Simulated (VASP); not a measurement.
Write the native input for VASP 6.6.1 that does the following.

| Property | Result |
| --- | --- |
| Task | single point |
| Functional | PBE |
| Potentials or basis | VASP PAW PBE potentials, release 64 (Mg, O) |
| Cutoff | 600 eV |
| k mesh | 10 × 10 × 10 |
| Occupations | gaussian, width 0.02 eV |
| Spin | no spin polarisation |
| Dipole correction | no |
| Further INCAR settings | ALGO = Normal; EDIFF = 1e-06; NBANDS = 11 |

The structure of MgO lies in POSCAR:

```
MgO
1.0
    0.0000000000      2.0426899338      2.0426899338
    2.0426899338      0.0000000000      2.0426899338
    2.0426899338      2.0426899338      0.0000000000
Mg O
1 1
Direct
    0.0000000000      0.0000000000      0.0000000000
    0.5000000000      0.5000000000      0.5000000000
```

These files were run (other wordings do the same):

INCAR

```
ALGO     = Normal         # electronic algorithm
EDIFF    = 1E-6           # SCF threshold, eV
ENCUT    = 600            # plane-wave cutoff, eV
GGA      = PE             # functional
GGA_COMPAT= F            
ISIF     = 2              # what is computed and relaxed
ISMEAR   = 0              # smearing method
LASPH    = T              # aspherical terms in the spheres
LCHARG   = F              # write CHGCAR
LREAL    = F              # projectors in reciprocal space
LWAVE    = F              # write WAVECAR
NBANDS   = 11             # bands
NELM     = 120            # most SCF steps
PREC     = Accurate       # precision mode
SIGMA    = 0.02           # smearing width, eV
```

KPOINTS

```
k-points
0
Gamma
  10 10 10
```

Potentials or basis: VASP PAW PBE potentials, release 64 (Mg, O).

Run with:

```console
$ cat potpaw_PBE.64/Mg/POTCAR potpaw_PBE.64/O/POTCAR > POTCAR
$ mpirun -np 1 vasp_std > vasp.out
```

It gave:

```
Pressure               : 22.2 GPa
Band gap on the k mesh : 5.67 eV
```

Caveat: the cell stands under pressure.

Run time: 12 s on 1 thread of Intel Xeon 8481C, on a shared host, peak memory 0.14 GiB.
